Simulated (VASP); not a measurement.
# Ca in VASP: relaxation of the atoms with PBE

Aim: the relaxation of the atoms of Ca with PBE.

Everything below comes from runs of VASP 6.6.1. Logs are shortened: lines on timing, memory, paths and dates and some standing lists are left out, and cuts for length are marked.

**1. The cell of the first run**

The cell holds a slab with vacuum, 8 atoms: a = 3.943 Å, b = 7.602 Å, c = 29.506 Å, α = 90.00°, β = 90.00°, γ = 105.03°.

**2. Relaxation of the atoms, PBE**

INCAR reads:

```
SYSTEM = Ca
PREC = Accurate
ENCUT = 520
EDIFF = 1E-7
ISMEAR = 0
SIGMA = 0.1
LREAL = .FALSE.
LASPH = .TRUE.
NELM = 60
ALGO = Normal
ISIF = 2
LWAVE = .FALSE.
LCHARG = .FALSE.
LDIPOL = .TRUE.
IDIPOL = 3
DIPOL = 0.5 0.5 0.500
GGA = PE
IBRION = 2
NSW = 60
EDIFFG = -0.04
ISYM = 0
KPAR = 4
```

KPOINTS reads:

```
regular mesh
0
G
  7 4 1
  0 0 0
```

POSCAR reads:

```
Ca
1.0
    3.9425519900      0.0000000000      0.0000000000
   -1.9712760000      7.3415181800      0.0000000000
    0.0000000000      0.0000000000     29.5061092427
Ca
8
Selective dynamics
Direct
    0.7229976800      0.4459953600      0.3389128644  F F F
    0.4561357600      0.9122715200      0.3549982017  F F F
    0.1160421600      0.2320843200      0.4409425059  F F F
    0.8491802400      0.6983604800      0.4570278432  F F F
    0.5090866400      0.0181732800      0.5429721568  T T T
    0.2422247200      0.4844494400      0.5590574941  T T T
    0.9021311200      0.8042622400      0.6450017983  T T T
    0.6352692000      0.2705383900      0.6610871356  T T T
```

Potentials or basis: VASP PAW PBE potentials, release 64 (Ca_sv).

Started as:

```sh
$ cat potpaw_PBE.64/Ca_sv/POTCAR > POTCAR
$ mpirun -np 4 vasp_std > vasp.out
```

OUTCAR:

```text
SYSTEM = Ca
   PREC = Accurate
   ENCUT = 520
   EDIFF = 1E-7
   ISMEAR = 0
   LREAL = .FALSE.
   LASPH = .TRUE.
   NELM = 60
   ISIF = 2
   GGA = PE
   IBRION = 2
   NSW = 60
   EDIFFG = -0.04
   ISYM = 0

 ion  position               nearest neighbor table
   1  0.723  0.446  0.339-
   2  0.456  0.912  0.355-
   3  0.116  0.232  0.441-
   4  0.849  0.698  0.457-
   5  0.509  0.018  0.543-
   6  0.242  0.484  0.559-
   7  0.902  0.804  0.645-
   8  0.635  0.271  0.661-

IMPORTANT INFORMATION: All symmetrisations will be switched off!
NOSYMM: (Re-)initialisation of all symmetry stuff for point group C_1.

----------------------------------------------------------------------------------------

                                     Primitive cell

  volume of cell :     854.0342

  direct lattice vectors                    reciprocal lattice vectors
     3.942551990  0.000000000  0.000000000     0.253642819  0.068105804  0.000000000
    -1.971276000  7.341518180  0.000000000     0.000000000  0.136211608  0.000000000
     0.000000000  0.000000000 29.506109243     0.000000000  0.000000000  0.033891286

  length of vectors
     3.942551990  7.601566829 29.506109243     0.262627265  0.136211608  0.033891286

  position of ions in fractional coordinates (direct lattice)
     0.722997680  0.445995360  0.338912864
     0.456135760  0.912271520  0.354998202
     0.116042160  0.232084320  0.440942506
     0.849180240  0.698360480  0.457027843
     0.509086640  0.018173280  0.542972157
     0.242224720  0.484449440  0.559057494
     0.902131120  0.804262240  0.645001798
     0.635269200  0.270538390  0.661087136

  ion indices of the primitive-cell ions
   primitive index   ion index
                 1           1
                 2           2
                 3           3
                 4           4
                 5           5
                 6           6
                 7           7
                 8           8

----------------------------------------------------------------------------------------

 KPOINTS: regular mesh

Automatic generation of k-mesh.
 Grid dimensions read from file:
 generate k-points for:    7    4    1

 Generating k-lattice:

  Cartesian coordinates                     Fractional coordinates (reciprocal lattice)
     0.036234688  0.009729401  0.000000000     0.142857143  0.000000000  0.000000000
     0.000000000  0.034052902  0.000000000     0.000000000  0.250000000  0.000000000
     0.000000000  0.000000000  0.033891286     0.000000000  0.000000000  1.000000000

  Length of vectors
     0.037518181  0.034052902  0.033891286

  Shift w.r.t. Gamma in fractional coordinates (k-lattice)
     0.000000000  0.000000000  0.000000000

 -----------------------------------------------------------------------------
|                                                                             |
|           W    W    AA    RRRRR   N    N  II  N    N   GGGG   !!!           |
|           W    W   A  A   R    R  NN   N  II  NN   N  G    G  !!!           |
|           W    W  A    A  R    R  N N  N  II  N N  N  G       !!!           |
|           W WW W  AAAAAA  RRRRR   N  N N  II  N  N N  G  GGG   !            |
|           WW  WW  A    A  R   R   N   NN  II  N   NN  G    G                |
|           W    W  A    A  R    R  N    N  II  N    N   GGGG   !!!           |
|                                                                             |
|     Your reciprocal lattice and k-lattice belong to different lattice       |
|     classes:                                                                |
|                                                                             |
|        The reciprocal lattice is base centered orthorhombic,                |
|        whereas your k-lattice is simple monoclinic.                         |
|                                                                             |
[... 30 lines left out ...]
   number of dos      NEDOS =    301   number of ions     NIONS =      8
   total plane-waves  NPLWV = 403200
   dimension x,y,z NGX =    30 NGY =   60 NGZ =  224
   dimension x,y,z NGXF=    60 NGYF=  120 NGZF=  448
   ions per type =               8
   NGX,Y,Z   is equivalent  to a cutoff of  12.65, 13.12, 12.62 a.u.
   NGXF,Y,Z  is equivalent  to a cutoff of  25.30, 26.24, 25.24 a.u.
 SYSTEM =  Ca
   PREC   = accura    normal or accurate (medium, high low for compatibility)
   ISTART =      0    job   : 0-new  1-cont  2-samecut
   ICHARG =      2    charge: 1-file 2-atom 10-const
   ISPIN  =      1    spin polarized calculation?
   LNONCOLLINEAR =      F non collinear calculations
   LSORBIT =      F    spin-orbit coupling
   LASPH  =      T    aspherical Exc in radial PAW
   ENCUT  =  520.0 eV  38.22 Ry    6.18 a.u.   7.33 14.13 54.86*2*pi/ulx,y,z
   NELM   =     60;   NELMIN=  2; NELMDL= -5     # of ELM steps
   EDIFF  = 0.1E-06   stopping-criterion for ELM
   LREAL  =      F    real-space projection
   EDIFFG = -.4E-01   stopping-criterion for IOM
   NSW    =     60    number of steps for IOM
   IBRION =      2    ionic relax: 0-MD 1-quasi-New 2-CG
   NFREE  =      1    steps in history (QN), initial steepest desc. (CG)
   ISIF   =      2    stress and relaxation
   ISYM   =      0    0-nonsym 1-usesym 2-fastsym
   POTIM  = 0.5000    time-step for ionic-motion
   TEBEG  =    0.0;   TEEND  =   0.0 temperature during run
   PSTRESS=    0.0 pullay stress
   NELECT =      80.0000    total number of electrons
   NUPDOWN=      -1.0000    fix difference up-down
   EMIN   =  10.00;   EMAX   =-10.00  energy-range for DOS
   EFERMI =   0.00;   METHOD = LEGACY
   ISMEAR =     0;   SIGMA  =   0.10  broadening in eV -4-tet -1-fermi 0-gaus
   EFERMI_NEDOS =   21; number of points for ismear=-14 and -15
   IALGO  =     38    algorithm
   IMIX   =      4    mixing-type and parameters
     AMIX     =   0.40;   BMIX     =  1.00
     AMIX_MAG =   1.60;   BMIX_MAG =  1.00
  volume/ion in A,a.u.               =     106.75       720.41
  Fermi-wavevector in a.u.,A,eV,Ry     =   0.743498  1.405007  7.521153  0.552789
  Thomas-Fermi vector in A             =   1.838628
   LORBIT       =      0    0 simple, 1 ext, 2 COOP (PROOUT), +10 PAW based schemes
   GGA     = PE    functional components
   LHFCALC =     F    Hartree Fock is set to
   AEXX    =    0.0000 exact exchange contribution
   IVDW    =     0    specifies the selected vdW correction
   LEPSILON=     F    determine dielectric tensor
   LRPA    =     F    only Hartree local field effects (RPA)
 conjugate gradient relaxation of ions
 non-spin polarized calculation
 Gauss-broadening in eV      SIGMA  =   0.10
  energy-cutoff  :      520.00
  volume of cell :      854.03
 maximum number of plane-waves:     23081
 NGX is ok and might be reduce to    30

--------------------------------------- Ionic step        1  -------------------------------------------

 number of electron      80.0000000 magnetization

 Free energy of the ion-electron system (eV)
  ---------------------------------------------------
  ext. energy  EPLUGINS =         0.00000000
  ---------------------------------------------------
  free energy    TOTEN  =       -13.73094462 eV

  energy without entropy =      -13.66954697  energy(sigma->0) =      -13.70024579

------------------------ aborting loop because EDIFF is reached ----------------------------------------

  FORCE on cell =-STRESS in cart. coord.  units (eV):
  Direction    XX          YY          ZZ          XY          YZ          ZX
  --------------------------------------------------------------------------------------
  -------------------------------------------------------------------------------------
  Total       -1.8654832     -1.3238172     -1.8055216     -0.1205336     -0.1812234      0.0215883
  in kB       -3.4996665     -2.4834953     -3.3871779     -0.2261223     -0.3399770      0.0404998
  external PRESSURE =      -3.1234466 kB  Pullay stress =       0.0000000 kB
[... 283 lines left out ...]
 number of electron      79.9999997 magnetization

------------------------ aborting loop because EDIFF is reached ----------------------------------------

 vacuum level on the upper side and lower side of the slab       (xc-potential included)        -0.013         0.003

  FORCE on cell =-STRESS in cart. coord.  units (eV):
  Direction    XX          YY          ZZ          XY          YZ          ZX
  --------------------------------------------------------------------------------------
  -------------------------------------------------------------------------------------
  Total       -1.6381177     -0.9591660     -1.0428204     -0.1389605     -0.1447748      0.0133032
  in kB       -3.0731265     -1.7994058     -1.9563423     -0.2606915     -0.2715990      0.0249570
  external PRESSURE =      -2.2762915 kB  Pullay stress =       0.0000000 kB
[... 23 lines left out ...]
  FREE ENERGIE OF THE ION-ELECTRON SYSTEM (eV)
  ---------------------------------------------------
  free  energy   TOTEN  =       -13.7500630519 eV

  energy  without entropy=      -13.6900669517  energy(sigma->0) =      -13.72006500

 dipolmoment           0.000000      0.000000      0.027058 electrons x Angstroem

--------------------------------------- Ionic step        9  -------------------------------------------

 number of electron      79.9999998 magnetization

 dipolmoment           0.000000      0.000000     -0.002849 electrons x Angstroem

 Free energy of the ion-electron system (eV)
  ---------------------------------------------------
  ext. energy  EPLUGINS =         0.00000000
  ---------------------------------------------------
  free energy    TOTEN  =       -13.75131570 eV

  energy without entropy =      -13.69152584  energy(sigma->0) =      -13.72142077

 E-fermi :  -0.7450     XC(G=0):  -3.6720

 val. band max:       -0.7605528550   @ k =   0.4286   0.5000   0.0000
 cond. band min:      -0.7396735723   @ k =   0.4286  -0.0000   0.0000
 fundamental gap:      0.0208792827
 Fermi energy:        -0.7450154980

 k-point     1 :       0.0000    0.0000    0.0000
  band No.  band energies     occupation
      1     -43.4625      2.00000
      2     -43.3726      2.00000
      3     -43.3012      2.00000
      4     -43.2563      2.00000
      5     -42.8730      2.00000
      6     -42.8528      2.00000
[... 754 lines left out ...]
     47      -0.1963      0.00000
     48      -0.0075      0.00000

------------------------ aborting loop because EDIFF is reached ----------------------------------------

 vacuum level on the upper side and lower side of the slab       (xc-potential included)        -0.036        -0.051

  FORCE on cell =-STRESS in cart. coord.  units (eV):
  Direction    XX          YY          ZZ          XY          YZ          ZX
  --------------------------------------------------------------------------------------
  -------------------------------------------------------------------------------------
  Total       -1.6209780     -0.9436427     -0.9976460     -0.1386956     -0.1433129      0.0118450
  in kB       -3.0409723     -1.7702838     -1.8715947     -0.2601945     -0.2688565      0.0222214
  external PRESSURE =      -2.2276169 kB  Pullay stress =       0.0000000 kB
[... 23 lines left out ...]
  FREE ENERGIE OF THE ION-ELECTRON SYSTEM (eV)
  ---------------------------------------------------
  free  energy   TOTEN  =       -13.7513156986 eV

  energy  without entropy=      -13.6915258351  energy(sigma->0) =      -13.72142077

 reached required accuracy - stopping structural energy minimisation

 vacuum level on the upper side and lower side of the slab         1.970         1.950
```

It took 19 min on 4 MPI ranks of AMD EPYC 9R45 (Zen 5), shared host; peak memory 1.2 GiB.

Results:

```
Free energy               : -13.7513 eV
Energy gained by relaxing : 2.5 meV/atom
Ionic steps               : 9
Band gap on the k mesh    : zero (bands 40 and 41 overlap by 0.13 eV)
```

The path:
| step | energy change (eV) | largest force on free atoms (eV/Å) | pressure (GPa) |
| --- | --- | --- | --- |
| 1 | 0.0000 | 0.1577 | -0.31 |
| 2 | -0.0020 | 0.1486 | -0.31 |
| 3 | -0.0071 | 0.1214 | -0.30 |
| 4 | -0.0122 | 0.0617 | -0.28 |
| 5 | -0.0123 | 0.0655 | -0.27 |
| 6 | -0.0135 | 0.0606 | -0.27 |
| 7 | -0.0164 | 0.0450 | -0.25 |
| 8 | -0.0191 | 0.0419 | -0.23 |
| 9 | -0.0204 | 0.0265 | -0.22 |

Final structure:
```yaml
crystal:
  lattice:
    - [3.94255, 0.00000, 0.00000]
    - [-1.97128, 7.34152, 0.00000]
    - [0.00000, 0.00000, 29.50611]
  atoms:
    - { symbol: Ca, position: [0.72300, 0.44600, 0.33891] }
    - { symbol: Ca, position: [0.45614, 0.91227, 0.35500] }
    - { symbol: Ca, position: [0.11604, 0.23208, 0.44094] }
    - { symbol: Ca, position: [0.84918, 0.69836, 0.45703] }
    - { symbol: Ca, position: [0.50909, 0.01784, 0.54229] }
    - { symbol: Ca, position: [0.24421, 0.48769, 0.55781] }
    - { symbol: Ca, position: [0.90069, 0.79906, 0.64171] }
    - { symbol: Ca, position: [0.63326, 0.26614, 0.65427] }
```

The gap in the log of VASP goes by the Fermi energy; the results here count the filled bands.